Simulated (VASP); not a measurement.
## Ga2GeO2: single point with PBE

Ga2GeO2:

```xyz
10
Lattice="5.5971 0.0000 0.0000 0.0000 5.5971 0.0000 0.0000 0.0000 4.5903" Properties=species:S:1:pos:R:3 pbc="T T T"
Ga    2.7986    1.2992    0.0000
Ga    2.7986    4.2979    0.0000
Ga    4.2979    2.7986    2.2952
Ga    1.2992    2.7986    2.2952
Ge    0.0000    0.0000    3.4427
Ge    0.0000    0.0000    1.1476
O     1.5024    2.7986    0.0000
O     4.0947    2.7986    0.0000
O     2.7986    1.5024    2.2952
O     2.7986    4.0947    2.2952
```

The cell was generated, and may not be a known phase.

```json
{"Program": "VASP 6.6.1", "Task": "single point", "Functional": "PBE", "Potentials or basis": "VASP PAW PBE potentials, release 64 (Ga_d, Ge_d, O)", "Cutoff": "520 eV", "k mesh": "4 × 4 × 2", "Occupations": "gaussian, width 0.1 eV", "Spin": "no spin polarisation", "Dipole correction": "no", "Further INCAR settings": "ALGO = Normal; EDIFF = 1e-07; NBANDS = 63"}
```

```yaml
Pressure: 0.3 GPa
Largest_force: 0.082 eV/Å
Band_gap_on_the_k_mesh: zero (bands 52 and 53 overlap by 1.79 eV)
```

Forces in eV/Å, atoms in the order of the input:
```
Ga   0.000 -0.082  0.000
Ga   0.000  0.082  0.000
Ga   0.082  0.000  0.000
Ga  -0.082  0.000  0.000
Ge   0.000  0.000  0.000
Ge   0.000  0.000  0.000
O   -0.072  0.000  0.000
O    0.072  0.000  0.000
O    0.000 -0.072  0.000
O    0.000  0.072  0.000
```

Stress tensor (GPa, compression positive):
```
 0.51  0.00  0.00
 0.00  0.51  0.00
 0.00  0.00 -0.08
```

Levels at points of the mesh, in eV from the Fermi level:
```
           k point  band 49  band 50  band 51  band 52  band 53  band 54  band 55  band 56
(0.00, 0.00, 0.00)    -1.99    -1.99    -1.65    -1.65    -1.58     2.60     2.60     3.47
(0.50, 0.00, 0.00)    -2.62    -1.64    -1.15    -1.00    -0.05     1.99     2.55     3.15
(0.50, 0.50, 0.00)    -2.46    -1.49    -1.49    -0.21     0.07     0.07     2.30     3.14
(0.00, 0.00, 0.50)    -1.58    -1.58    -1.44    -1.44     0.59     0.59     3.66     3.66
(0.50, 0.00, 0.50)    -1.57    -1.01    -0.20    -0.08     0.82     2.39     2.91     3.52
(0.50, 0.50, 0.50)    -1.72    -1.72    -0.19    -0.19     2.34     2.34     2.35     2.35
```

Wall time 6.7 min on 1 thread of Intel Xeon 8259CL, with other jobs on the host, peak memory 0.25 GiB.

Caveat: the k points lie up to 0.68 Å⁻¹ apart, too coarse for converged energies and pressures of a metal.
